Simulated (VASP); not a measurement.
Write the native input for VASP 6.6.1 that does the following.

* Task: single point
* Functional: PBE
* Dispersion: D3(BJ)
* Potentials or basis: VASP PAW PBE potentials, release 64 (Si, W_sv)
* Cutoff: 500 eV
* k mesh: 10 × 10 × 10
* Occupations: gaussian, width 0.05 eV
* Spin: no spin polarisation
* Dipole correction: no
* Further INCAR settings: ALGO = Normal; EDIFF = 1e-06; NBANDS = 18

The structure of Si2W lies in POSCAR:

```
Si2W
1.0
   -1.6108241036      1.6108241036      3.9287484660
    1.6108241036     -1.6108241036      3.9287484660
    1.6108241036      1.6108241036     -3.9287484660
Si W
2 1
Direct
    0.3343501737      0.3343501737      0.0000000000
    0.6656498263      0.6656498263      0.0000000000
    0.0000000000      0.0000000000      0.0000000000
```

One way to write it, as run:

INCAR

```
ALGO = Normal
EDIFF = 1E-6
ENCUT = 500
GGA = PE
GGA_COMPAT = F
ISIF = 2
ISMEAR = 0
IVDW = 12
LASPH = T
LCHARG = T
LELF = T
LREAL = F
LVHAR = T
LWAVE = F
NBANDS = 18
NELM = 120
PREC = Accurate
SIGMA = 0.05
```

KPOINTS

```
k-points
0
Gamma
  10 10 10
```

Potentials or basis: VASP PAW PBE potentials, release 64 (Si, W_sv).

The run is started by

```console
$ cat potpaw_PBE.64/Si/POTCAR potpaw_PBE.64/W_sv/POTCAR > POTCAR
$ mpirun -np 1 vasp_std > vasp.out
```

It gave:

| Quantity | Value |
| --- | --- |
| Pressure | -5.6 GPa |
| Largest force | 0.056 eV/Å |
| Band gap on the k mesh | zero (bands 11 and 12 overlap by 1.31 eV) |
| Dispersion energy per atom | -0.567 eV |

Caveat: three body term missing; the cell stands under tension; spin-orbit coupling is left out, which moves the levels of the heavy elements.

Run time: 95 s on 1 thread of Intel Xeon 8481C, on a shared host, peak memory 0.25 GiB.
